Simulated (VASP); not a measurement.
MoS2, 3 atoms in the cell. The cell holds a slab with vacuum, 3 atoms: a = 3.203 Å, b = 3.203 Å, c = 24.520 Å, α = 90.00°, β = 90.00°, γ = 120.00°. 

| Quantity | Value |
| --- | --- |
| Program | VASP 6.6.1 |
| Task | single point |
| Functional | r2SCAN |
| Dispersion | rVV10 |
| Potentials or basis | VASP PAW PBE potentials, release 64 (S, Mo_sv) |
| Cutoff | 440 eV |
| k mesh | 12 × 12 × 1 |
| Occupations | gaussian, width 0.04 eV |
| Spin | no spin polarisation |
| Dipole correction | yes |
| Further INCAR settings | ALGO = Normal; EDIFF = 1e-06; NBANDS = 20 |

Potentials or basis: VASP PAW PBE potentials, release 64 (S, Mo_sv).

The run is started by

```sh
$ cat potpaw_PBE.64/S/POTCAR potpaw_PBE.64/Mo_sv/POTCAR > POTCAR
$ cp INCAR.step1 INCAR
$ mpirun -np 1 vasp_std > vasp.out
$ cp INCAR.step2 INCAR
$ mpirun -np 1 vasp_std > vasp.out
```

Hardware: 1 thread of Intel(R) Xeon(R) Processor (Emerald Rapids), on a shared host.

Problem. Estimate the wall time of this run.

Solution. It took 9.2 min on 1 thread of Intel(R) Xeon(R) Processor (Emerald Rapids), with other jobs on the host, peak memory 0.7 GiB. Counts: k points 19.
